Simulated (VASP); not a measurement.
Write the native input for VASP 6.6.1 that does the following.

```yaml
Task: single point
Functional: PBE
Potentials_or_basis: VASP PAW PBE potentials, release 64 (Mg)
Cutoff: 600 eV
k_mesh: 16 × 16 × 16
Occupations: gaussian, width 0.1 eV
Spin: no spin polarisation
Dipole_correction: no
Further_INCAR_settings: ALGO = Normal; EDIFF = 1e-06; NBANDS = 7
```

The structure of Mg lies in POSCAR:

```
Mg
1.0
    0.0000000000      2.2084601168      2.2084601168
    2.2084601168      0.0000000000      2.2084601168
    2.2084601168      2.2084601168      0.0000000000
Mg
1
Direct
    0.0000000000      0.0000000000      0.0000000000
```

This isn't the form of Mg at room conditions, which is hcp.

This cell differs from its parent crystal: strained.

These files were run (other wordings do the same):

INCAR

```
PREC     = Accurate       # precision mode
ENCUT    = 600            # plane-wave cutoff, eV
EDIFF    = 1E-6           # SCF threshold, eV
ISMEAR   = 0              # smearing method
SIGMA    = 0.1            # smearing width, eV
LREAL    = F              # projectors in reciprocal space
LASPH    = T              # aspherical terms in the spheres
NELM     = 120            # most SCF steps
ALGO     = Normal         # electronic algorithm
ISIF     = 2              # what is computed and relaxed
LWAVE    = F              # write WAVECAR
LCHARG   = F              # write CHGCAR
GGA      = PE             # functional
NBANDS   = 7              # bands
GGA_COMPAT= F
```

KPOINTS

```
Automatic mesh
0
Gamma
  16 16 16
```

Potentials or basis: VASP PAW PBE potentials, release 64 (Mg).

Launch:

```sh
$ cat potpaw_PBE.64/Mg/POTCAR > POTCAR
$ mpirun -np 1 vasp_std > vasp.out
```

Results of the run:

```
Pressure               : 2.8 GPa
Band gap on the k mesh : zero (bands 1 and 2 overlap by 2.76 eV)
```

Caveat: the cell differs from its parent crystal (strained).

Wall time 29 s on 1 thread of Intel(R) Xeon(R) Platinum 8259CL CPU @ 2.50GHz (Skylake/Cascade Lake), with other jobs on the host, peak memory 0.16 GiB.
